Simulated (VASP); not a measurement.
# K2S (Fm-3m) in VASP: notebook, part 2 of 2

VASP 6.6.1. Earlier steps stand in the parts before.

## (3) Single point, PBE-based global hybrid with 5 % exact exchange

The input, POSCAR:

```
K2S
1.0
    0.0000000000      3.7027186978      3.7027186978
    3.7027186978      0.0000000000      3.7027186978
    3.7027186978      3.7027186978      0.0000000000
K S
2 1
Direct
    0.2500000000      0.2500000000      0.2500000000
    0.7500000000      0.7500000000      0.7500000000
    0.0000000000      0.0000000000      0.0000000000
```

The input, INCAR.step1:

```
SYSTEM = K2S
  PREC = Accurate
  ENCUT = 400
  EDIFF = 1E-5
  ISMEAR = 0
  SIGMA = 0.01
  LREAL = .False.
  LASPH = .True.
  NELM = 120
  ALGO = Normal
  ISIF = 2
  LWAVE = .True.
  LCHARG = .False.
  GGA = PE
  NBANDS = 19
  GGA_COMPAT = .False.
```

The input, INCAR.step2:

```
SYSTEM = K2S
  PREC = Accurate
  ENCUT = 400
  EDIFF = 1E-6
  ISMEAR = 0
  SIGMA = 0.01
  LREAL = .False.
  LASPH = .True.
  NELM = 120
  ALGO = Normal
  ISIF = 2
  LWAVE = .False.
  LCHARG = .False.
  GGA = PE
  LHFCALC = .True.
  AEXX = 0.05
  PRECFOCK = Normal
  ISTART = 1
  NBANDS = 19
  GGA_COMPAT = .False.
```

The input, KPOINTS:

```
regular mesh
0
Gamma
  4 4 4
  0 0 0
```

Potentials or basis: VASP PAW PBE potentials, release 64 (K_sv, S).

On the command line:

```bash
> cat potpaw_PBE.64/K_sv/POTCAR potpaw_PBE.64/S/POTCAR > POTCAR
> cp INCAR.step1 INCAR
> mpirun -np 1 vasp_std > vasp.out
> cp INCAR.step2 INCAR
> mpirun -np 1 vasp_std > vasp.out
```

OUTCAR:

```text
SYSTEM = K2S
   PREC = Accurate
   ENCUT = 400
   EDIFF = 1E-6
   ISMEAR = 0
   LREAL = .False.
   LASPH = .True.
   NELM = 120
   ISIF = 2
   GGA = PE
   LHFCALC = .True.
   AEXX = 0.05
   PRECFOCK = Normal
   ISTART = 1

 ion  position               nearest neighbor table
   1  0.250  0.250  0.250-   3 3.21   3 3.21   3 3.21   3 3.21   2 3.70   2 3.70   2 3.70   2 3.70
                             2 3.70   2 3.70
   2  0.750  0.750  0.750-   3 3.21   3 3.21   3 3.21   3 3.21   1 3.70   1 3.70   1 3.70   1 3.70
                             1 3.70   1 3.70
   3  0.000  0.000  0.000-   2 3.21   2 3.21   2 3.21   1 3.21   2 3.21   1 3.21   1 3.21   1 3.21

  LATTYP: Found a face centered cubic cell.
 ALAT       =     7.4054373956

  Lattice vectors:

 A1 = (   0.0000000000,   3.7027186978,   3.7027186978)
 A2 = (   3.7027186978,   0.0000000000,   3.7027186978)
 A3 = (   3.7027186978,   3.7027186978,   0.0000000000)

Analysis of symmetry for initial positions (statically):
=====================================================================
 Subroutine PRICEL returns:
 Original cell was already a primitive cell.

[... 161 lines left out ...]
  energy without entropy =       -9.87458225  energy(sigma->0) =       -9.87458225

 E-fermi :  -0.5018     XC(G=0):  -7.0248

 val. band max:       -0.5626831720   @ k =   0.5000   0.5000   0.0000
 cond. band min:       2.1370888246   @ k =   0.0000   0.0000   0.0000
 fundamental gap:      2.6997719966
 Fermi energy:        -0.5017640190

 k-point     1 :       0.0000    0.0000    0.0000
  band No.  band energies     occupation
      1     -30.2651      2.00000
      2     -30.1823      2.00000
      3     -13.5852      2.00000
      4     -13.5852      2.00000
      5     -13.5852      2.00000
      6     -13.3465      2.00000
[... 153 lines left out ...]
      6     -13.4821      2.00000
[... 11 lines left out ...]
     18       7.1518      0.00000
     19       7.6915      0.00000

------------------------ aborting loop because EDIFF is reached ----------------------------------------

  FORCE on cell =-STRESS in cart. coord.  units (eV):
  Direction    XX          YY          ZZ          XY          YZ          ZX
  --------------------------------------------------------------------------------------
  -------------------------------------------------------------------------------------
  Total        0.2685966      0.2685966      0.2685966     -0.0000000      0.0000000     -0.0000000
  in kB        4.2385654      4.2385654      4.2385654     -0.0000000      0.0000000     -0.0000000
  external PRESSURE =       4.2385654 kB  Pullay stress =       0.0000000 kB

 VOLUME and BASIS-vectors are now :
 -----------------------------------------------------------------------------
  energy-cutoff  :      400.00
  volume of cell :      101.53
      direct lattice vectors                 reciprocal lattice vectors
     0.000000000  3.702718698  3.702718698    -0.135035913  0.135035913  0.135035913
     3.702718698  0.000000000  3.702718698     0.135035913 -0.135035913  0.135035913
     3.702718698  3.702718698  0.000000000     0.135035913  0.135035913 -0.135035913

 POSITION                                       TOTAL-FORCE (eV/Angst)
 -----------------------------------------------------------------------------------
      1.85136      1.85136      1.85136        -0.000000      0.000000      0.000000
      5.55408      5.55408      5.55408        -0.000000     -0.000000     -0.000000
      0.00000      0.00000      0.00000         0.000000     -0.000000      0.000000
 -----------------------------------------------------------------------------------
    total drift:                                0.000001      0.000001      0.000001

  FREE ENERGIE OF THE ION-ELECTRON SYSTEM (eV)
  ---------------------------------------------------
  free  energy   TOTEN  =        -9.8745822528 eV

  energy  without entropy=       -9.8745822528  energy(sigma->0) =       -9.87458225
```

OUTCAR.step1:

```text
SYSTEM = K2S
   PREC = Accurate
   ENCUT = 400
   EDIFF = 1E-5
   ISMEAR = 0
   LREAL = .False.
   LASPH = .True.
   NELM = 120
[... 383 lines left out ...]
      1.85136      1.85136      1.85136        -0.000000     -0.000000     -0.000000
      5.55408      5.55408      5.55408         0.000000      0.000000     -0.000000
      0.00000      0.00000      0.00000         0.000000      0.000000      0.000000
 -----------------------------------------------------------------------------------
    total drift:                                0.000000      0.000000      0.000000

  FREE ENERGIE OF THE ION-ELECTRON SYSTEM (eV)
  ---------------------------------------------------
  free  energy   TOTEN  =        -9.4163504286 eV

  energy  without entropy=       -9.4163504286  energy(sigma->0) =       -9.41635043
```

Wall time 18 min (1 thread of Oxide Virtual Turin-like, shared host); peak memory 0.18 GiB.

What came out:

* Free energy: -9.8746 eV
* Pressure: 0.4 GPa
* Band gap on the k mesh: 2.70 eV (least direct gap 2.89 eV)

Levels at points of the mesh, in eV from the valence-band top:
| k point | band 8 | band 9 | band 10 | band 11 | band 12 | band 13 | band 14 | band 15 | band 16 | band 17 |
| --- | --- | --- | --- | --- | --- | --- | --- | --- | --- | --- |
| (0.00, 0.00, 0.00) | -12.78 | -9.82 | -0.19 | -0.19 | -0.19 | 2.70 | 5.86 | 5.86 | 7.88 | 7.88 |
| (0.50, 0.00, 0.00) | -12.91 | -9.62 | -0.63 | -0.06 | -0.06 | 5.06 | 5.37 | 6.20 | 6.20 | 8.03 |
| (0.50, 0.50, 0.00) | -12.72 | -9.57 | -0.75 | 0.00 | 0.00 | 3.84 | 5.67 | 6.99 | 7.05 | 8.00 |

Caveat: the PAW data sets were made with another functional, which shifts forces and pressure a little.

## (4) Single point, PBE-based screened hybrid with 5 % exact exchange

POSCAR is that of step 3.

The input, INCAR.step1:

```
ALGO     = Normal         # electronic algorithm
EDIFF    = 1E-5           # SCF threshold, eV
ENCUT    = 400            # plane-wave cutoff, eV
GGA      = PE             # functional
GGA_COMPAT= False        
ISIF     = 2              # what is computed and relaxed
ISMEAR   = 0              # smearing method
LASPH    = True           # aspherical terms in the spheres
LREAL    = False          # projectors in reciprocal space
LWAVE    = True           # write WAVECAR
NBANDS   = 19             # bands
NELM     = 120            # most SCF steps
PREC     = Accurate       # precision mode
SIGMA    = 0.01           # smearing width, eV
```

The input, INCAR.step2:

```
AEXX     = 0.05           # exact-exchange fraction
ALGO     = Normal         # electronic algorithm
EDIFF    = 1E-6           # SCF threshold, eV
ENCUT    = 400            # plane-wave cutoff, eV
GGA      = PE             # functional
GGA_COMPAT= False        
HFSCREEN = 0.3            # screening, 1/A
ISIF     = 2              # what is computed and relaxed
ISMEAR   = 0              # smearing method
ISTART   = 1            
LASPH    = True           # aspherical terms in the spheres
LCHARG   = True           # write CHGCAR
LELF     = True           # ELF
LHFCALC  = True           # exact exchange
LREAL    = False          # projectors in reciprocal space
LVHAR    = True         
LWAVE    = False          # write WAVECAR
NBANDS   = 19             # bands
NELM     = 120            # most SCF steps
PREC     = Accurate       # precision mode
PRECFOCK = Normal       
SIGMA    = 0.01           # smearing width, eV
```

The input, KPOINTS:

```
k-points
0
Gamma
  4 4 4
```

On the command line:

```bash
> cat potpaw_PBE.64/K_sv/POTCAR potpaw_PBE.64/S/POTCAR > POTCAR
> cp INCAR.step1 INCAR
> mpirun -np 1 vasp_std > vasp.out
> cp INCAR.step2 INCAR
> mpirun -np 1 vasp_std > vasp.out
```

It took 19 min on 1 thread of Oxide Virtual Turin-like, shared host; peak memory 0.28 GiB.

It converged, with:

```
Free energy            : -9.6408 eV
Pressure               : 0.4 GPa
Band gap on the k mesh : 2.52 eV (least direct gap 2.71 eV)
```

Levels at points of the mesh, in eV from the valence-band top:
```
           k point  band 8  band 9  band 10  band 11  band 12  band 13  band 14  band 15  band 16  band 17
(0.00, 0.00, 0.00)  -12.77   -9.80    -0.19    -0.19    -0.19     2.52     5.66     5.66     7.68     7.68
(0.50, 0.00, 0.00)  -12.89   -9.60    -0.62    -0.07    -0.07     4.87     5.18     5.99     5.99     7.82
(0.50, 0.50, 0.00)  -12.70   -9.55    -0.75     0.00     0.00     3.65     5.47     6.78     6.84     7.80
```

Caveat: the PAW data sets were made with another functional, which shifts forces and pressure a little. A k mesh can miss the band edges.

## (5) Overview

| level | share of exact exchange | screening parameter | gap on the mesh (eV) | pressure (GPa) |
| --- | --- | --- | --- | --- |
| HSE06 | 0.25 | 0.2079 1/Å | 3.31 | 0.2 |
| PBE-based global hybrid with 5 % exact exchange | 0.05 | - | 2.70 | 0.4 |
| PBE-based screened hybrid with 5 % exact exchange | 0.05 | 0.3 1/Å | 2.52 | 0.4 |

Alike in all rows: task single point; potentials or basis VASP PAW PBE potentials, release 64 (K_sv, S); no spin polarisation; cell as given; k mesh 4 × 4 × 4; cutoff (eV) 400; smearing gaussian 0.01 eV.

On the cell as given the gap runs from 2.52 eV (PBE-based screened hybrid with 5 % exact exchange) to 3.31 eV (HSE06).

Caveats: the PAW data sets were made with another functional, which shifts forces and pressure a little.

Absolute energies hang on the potentials; compare differences alone.
